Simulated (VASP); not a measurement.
Wanted: the native input for a VASP 6.6.1 run.

```yaml
Task: single point
Functional: PBE
Potentials_or_basis: VASP PAW PBE potentials, release 64 (Ti_sv, Ru_pv, N)
Cutoff: 600 eV
k_mesh: 8 × 8 × 4
Occupations: gaussian, width 0.2 eV
Spin: no spin polarisation
Dipole_correction: no
Further_INCAR_settings: ALGO = Normal; EDIFF = 1e-06; NBANDS = 46
```

The structure of TiRuN2 lies in POSCAR:

```
TiRuN2
1.0
   -1.5856136512      2.7463634050      0.0000000000
    0.0000000000     -1.8309089367      4.4212440212
    4.7568409535      2.7463634050      0.0000000000
Ti Ru N
2 2 4
Direct
    0.0000000000      0.0000000000      0.0000000000
    0.5000000000      0.0000000000      0.5000000000
    0.7500000000      0.5000000000      0.2500000000
    0.2500000000      0.5000000000      0.7500000000
    0.1255331359      0.2510662719      0.3751777120
    0.6255331359      0.2510662719      0.8751777120
    0.3744668641      0.7489337281      0.1248222880
    0.8744668641      0.7489337281      0.6248222880
```

The input as run:

INCAR

```
SYSTEM = TiRuN2
PREC = Accurate
ENCUT = 600
EDIFF = 1E-6
ISMEAR = 0
SIGMA = 0.2
LREAL = .False.
LASPH = .True.
NELM = 120
ALGO = Normal
ISIF = 2
LWAVE = .False.
LCHARG = .False.
GGA = PE
NBANDS = 46
GGA_COMPAT = .False.
```

KPOINTS

```
Automatic mesh
0
Gamma
  8 8 4
  0 0 0
```

Potentials or basis: VASP PAW PBE potentials, release 64 (Ti_sv, Ru_pv, N).

Command:

```console
$ cat potpaw_PBE.64/Ti_sv/POTCAR potpaw_PBE.64/Ru_pv/POTCAR potpaw_PBE.64/N/POTCAR > POTCAR
$ mpirun -np 1 vasp_std > vasp.out
```

Results of the run:

- Pressure: 0.2 GPa
- Largest force: 0.029 eV/Å
- Band gap on the k mesh: zero (bands 36 and 37 overlap by 0.42 eV)

It took 5.3 min on 1 thread of Oxide Virtual Turin-like Processor, on a shared host, peak memory 0.38 GiB.
